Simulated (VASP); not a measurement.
Set up this calculation in VASP 6.6.1, as the native input.

| Property | Result |
| --- | --- |
| Task | single point |
| Functional | PBEsol |
| Potentials or basis | VASP PAW PBE potentials, release 64 (Pb_d) |
| Cutoff | 500 eV |
| k mesh | 5 × 5 × 5 |
| Occupations | methfessel-paxton, width 0.1 eV |
| Spin | no spin polarisation |
| Dipole correction | no |
| Further INCAR settings | ALGO = Normal; EDIFF = 1e-06; NBANDS = 28 |

The structure of Pb lies in POSCAR:

```
Pb
1.0
    0.0000000000      3.8630480000      3.8630480000
    3.8630480000      0.0000000000      3.8630480000
    3.8630480000      3.8630480000      0.0000000000
Pb
3
Direct
    0.2500000000      0.2500000000      0.2500000000
    0.7500000000      0.7500000000      0.7500000000
    0.5000000000      0.5000000000      0.5000000000
```

These files were run (other wordings do the same):

INCAR

```
SYSTEM = Pb
ALGO = Normal
EDIFF = 1E-6
ENCUT = 500
GGA = PS
GGA_COMPAT = .FALSE.
ISIF = 2
ISMEAR = 1
LASPH = .TRUE.
LCHARG = .FALSE.
LREAL = .FALSE.
LWAVE = .FALSE.
NBANDS = 28
NELM = 120
PREC = Accurate
SIGMA = 0.1
```

KPOINTS

```
k-points
0
G
  5 5 5
  0 0 0
```

Potentials or basis: VASP PAW PBE potentials, release 64 (Pb_d).

Command:

```console
$ cat potpaw_PBE.64/Pb_d/POTCAR > POTCAR
$ mpirun -np 1 vasp_std > vasp.out
```

Results of the run:

The pressure is -2.9 GPa and the band gap on the k mesh is zero (bands 21 and 22 overlap by 0.17 eV).

Caveat: the PAW data sets were made with another functional, which shifts forces and pressure a little; spin-orbit coupling is left out, which moves the levels of the heavy elements.

It took 30 s on 1 thread of AMD EPYC 7R43 64-Core Processor (Zen 3), with other jobs on the host, peak memory 0.2 GiB.
